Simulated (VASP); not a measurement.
# BAs (F-43m) in VASP: notebook, part 2 of 2

VASP 6.6.1. The steps go on from the part before.

**4. Vibrations by perturbation theory, PBE (13.62 Å³/atom)**

This run uses another cell than the first one, of 13.62 Å³/atom.

INCAR

```
PREC     = Accurate       # precision mode
ENCUT    = 500            # plane-wave cutoff, eV
EDIFF    = 1E-8           # SCF threshold, eV
ISMEAR   = 0              # smearing method
SIGMA    = 0.01           # smearing width, eV
LREAL    = F              # projectors in reciprocal space
LASPH    = T              # aspherical terms in the spheres
NELM     = 120            # most SCF steps
ALGO     = Normal         # electronic algorithm
ISIF     = 2              # what is computed and relaxed
LWAVE    = F              # write WAVECAR
LCHARG   = F              # write CHGCAR
GGA      = PE             # functional
IBRION   = 8              # ionic algorithm
NSW      = 1              # ionic steps
LEPSILON = T              # dielectric tensor by DFPT
GGA_COMPAT= F
```

KPOINTS

```
Automatic mesh
0
Gamma
  10 10 10
```

POSCAR

```
BAs
1.0
    0.0000000000      2.3884115430      2.3884115430
    2.3884115430      0.0000000000      2.3884115430
    2.3884115430      2.3884115430      0.0000000000
B As
1 1
Direct
    0.0000000000      0.0000000000      0.0000000000
    0.2500000000      0.2500000000      0.2500000000
```

Potentials or basis: VASP PAW PBE potentials, release 64 (B, As).

Command:

```
cat potpaw_PBE.64/B/POTCAR potpaw_PBE.64/As/POTCAR > POTCAR
mpirun -np 1 vasp_std > vasp.out
```

OUTCAR:

```text
PREC = Accurate
   ENCUT = 500
   EDIFF = 1E-8
   ISMEAR = 0
   LREAL = F
   LASPH = T
   NELM = 120
   ISIF = 2
   GGA = PE
   IBRION = 8
   NSW = 1
   LEPSILON = T

 ion  position               nearest neighbor table
   1  0.000  0.000  0.000-   2 2.07   2 2.07   2 2.07   2 2.07
   2  0.250  0.250  0.250-   1 2.07   1 2.07   1 2.07   1 2.07

  LATTYP: Found a face centered cubic cell.
 ALAT       =     4.7768230860

  Lattice vectors:

 A1 = (   0.0000000000,   2.3884115430,   2.3884115430)
 A2 = (   2.3884115430,   0.0000000000,   2.3884115430)
 A3 = (   2.3884115430,   2.3884115430,   0.0000000000)

Analysis of symmetry for initial positions (statically):
=====================================================================
 Subroutine PRICEL returns:
 Original cell was already a primitive cell.

 Routine SETGRP: Setting up the symmetry group for a
 face centered cubic supercell.

 Subroutine GETGRP returns: Found 24 space group operations
 (whereof 24 operations were pure point group operations)
 out of a pool of 48 trial point group operations.

The static configuration has the point symmetry T_d .

Analysis of symmetry for dynamics (positions and initial velocities):
=====================================================================
 Subroutine PRICEL returns:
 Original cell was already a primitive cell.

 Routine SETGRP: Setting up the symmetry group for a
 face centered cubic supercell.

[... 522 lines left out ...]

 PIEZOELECTRIC TENSOR (including local field effects)  for field in x, y, z        (C/m^2)
          XX          YY          ZZ          XY          YZ          ZX
  --------------------------------------------------------------------------------
  x    -0.00000     0.00000    -0.00000     0.00000     0.09490     0.00000
  y     0.00000     0.00000     0.00000     0.00000     0.00000     0.09490
  z     0.00000     0.00000     0.00000     0.09490     0.00000     0.00000

 BORN EFFECTIVE CHARGES (including local field effects) (in |e|, cummulative output)
 ---------------------------------------------------------------------------------
 ion    1
    1    -0.53232     0.00000     0.00000
    2    -0.00000    -0.53232     0.00000
    3    -0.00000    -0.00000    -0.53232
 ion    2
    1     0.53232    -0.00000    -0.00000
    2     0.00000     0.53232     0.00000
    3     0.00000     0.00000     0.53232

 INTERNAL STRAIN TENSOR FOR ION    2 for displacements in x,y,z  (eV/Angst):
          X           Y           Z          XY          YZ          ZX
  --------------------------------------------------------------------------------
  x     0.00000    -0.00000    -0.00000     0.00000    -7.21926     0.00000
  y     0.00000     0.00000     0.00000     0.00000     0.00000    -7.21926
  z    -0.00000    -0.00000     0.00000    -7.21926     0.00000     0.00000

 SECOND DERIVATIVES (NOT SYMMETRIZED)
 ------------------------------------
               1X          1Y          1Z          2X          2Y          2Z
  1X   -16.833935    0.000000    0.000000   16.833935    0.000000    0.000000
  1Y     0.000000  -16.833935    0.000000    0.000000   16.833935    0.000000
  1Z     0.000000    0.000000  -16.833935    0.000000    0.000000   16.833935
  2X    16.838561    0.000000    0.000000  -16.838561    0.000000    0.000000
  2Y     0.000000   16.838561    0.000000    0.000000  -16.838561    0.000000
  2Z     0.000000    0.000000   16.838561    0.000000    0.000000  -16.838561

 Eigenvectors and eigenvalues of the dynamical matrix
 ----------------------------------------------------

   1 f  =   20.868319 THz   131.119515 2PiTHz  696.092194 cm-1    86.304394 meV
             X         Y         Z           dx          dy          dz
      0.000000  0.000000  0.000000     0.000000    0.934810    0.000000
      1.194206  1.194206  1.194206     0.000000   -0.355149    0.000000
[... 21 lines left out ...]
   6 f/i=    0.000952 THz     0.005980 2PiTHz    0.031749 cm-1     0.003936 meV
             X         Y         Z           dx          dy          dz
      0.000000  0.000000  0.000000     0.000000    0.000000   -0.355149
      1.194206  1.194206  1.194206     0.000000    0.000000   -0.934810

--------------------------------------------------------------------------------------------------------

 MACROSCOPIC STATIC DIELECTRIC TENSOR IONIC CONTRIBUTION
 ------------------------------------------------------
           0.111765     0.000000    -0.000000
           0.000000     0.111765     0.000000
          -0.000000     0.000000     0.111765
 ------------------------------------------------------

 ELASTIC MODULI CONTR FROM IONIC RELAXATION (kBar)
 Direction    XX          YY          ZZ          XY          YZ          ZX
 --------------------------------------------------------------------------------
 XX          -0.0000     -0.0000      0.0000     -0.0000      0.0000      0.0000
 YY          -0.0000     -0.0000     -0.0000     -0.0000     -0.0000      0.0000
 ZZ           0.0000     -0.0000     -0.0000      0.0000     -0.0000      0.0000
 XY          -0.0000     -0.0000      0.0000   -190.7670      0.0000      0.0000
 YZ           0.0000     -0.0000     -0.0000      0.0000   -190.7670      0.0000
 ZX           0.0000      0.0000      0.0000      0.0000      0.0000   -190.7670
 --------------------------------------------------------------------------------

 PIEZOELECTRIC TENSOR IONIC CONTR  for field in x, y, z        (C/m^2)
          XX          YY          ZZ          XY          YZ          ZX
  --------------------------------------------------------------------------------
  x     0.00000    -0.00000    -0.00000     0.00000    -0.13740     0.00000
  y     0.00000     0.00000     0.00000     0.00000    -0.00000    -0.13740
  z    -0.00000    -0.00000     0.00000    -0.13740    -0.00000    -0.00000
```

OSZICAR:

```text
N       E                     dE             d eps       ncg     rms          rms(c)
DAV:   1     0.120543461577E+02    0.12054E+02   -0.37754E+03   752   0.853E+02
DAV:   2    -0.117524860285E+02   -0.23807E+02   -0.22638E+02  1168   0.105E+02
DAV:   3    -0.120451012438E+02   -0.29262E+00   -0.29262E+00   848   0.159E+01
DAV:   4    -0.120455366928E+02   -0.43545E-03   -0.43545E-03  1152   0.642E-01
[... 140 lines left out ...]
RMM:   8    -0.366342816739E-01    0.24296E-06   -0.21006E-07  4722   0.705E-05    0.212E-05
RMM:   9    -0.366343937875E-01   -0.11211E-06   -0.71003E-08  4680   0.422E-05    0.250E-06
RMM:  10    -0.366343744675E-01    0.19320E-07   -0.23440E-08  4318   0.305E-06    0.155E-06
RMM:  11    -0.366343689370E-01    0.55306E-08   -0.70341E-09  3910   0.216E-06    0.109E-07
 Linear response finished
```

stdout:

```text
POSCAR found type information on POSCAR B As
 POSCAR found :  2 types and       2 ions
 scaLAPACK will be used
 LDA part: xc-table for (Slater+PW92), standard interpolation
 POSCAR, INCAR and KPOINTS ok, starting setup
 FFT: planning ... GRIDC
 FFT: planning ... GRID_SOFT
 FFT: planning ... GRID
 WAVECAR not read
 entering main loop
[... 24 lines left out ...]
 dielectric tensor                  component  3 :     1.811     2.180     9.875
 Linear response DOF=           2
 Linear response progress:
 first order change of Fermi-energy   0.16304E-03
 force on displaced ion       1 direction 1 : -16.834   0.000   0.000
 Born effective charge ion    1 direction 1 :  -0.542   0.000   0.000
 Linear response progress:
 first order change of Fermi-energy   0.74402E-04
 force on displaced ion       2 direction 1 : -16.839   0.000   0.000
 Born effective charge ion    2 direction 1 :   0.518   0.000   0.000
 Born effective charges drift removed
 Linear response finished
```

It took 4.5 min on 1 thread of Intel Xeon 8481C, shared host; peak memory 0.25 GiB.

Results:

```yaml
Electronic_dielectric_tensor_diagonal: 9.88
Born_charges_mean_of_the_diagonal: B -0.53; As +0.53 e
Highest_phonon_frequency_at_Γ_LO-TO_splitting_left_out: 696 cm⁻¹
```

Phonon frequencies in cm⁻¹ (negative: imaginary):
```
              q point        frequencies
(0.000, 0.000, 0.000)  0 0 0 696 696 696
```

Electronic dielectric tensor:
```
9.88 0.00 0.00
0.00 9.88 0.00
0.00 0.00 9.88
```

Born effective charge tensors (e):
atom 1, B
```
-0.53  0.00  0.00
 0.00 -0.53  0.00
 0.00  0.00 -0.53
```
atom 2, As
```
0.53 0.00 0.00
0.00 0.53 0.00
0.00 0.00 0.53
```

Caveat: the cell stands under pressure or tension, which shifts response properties.
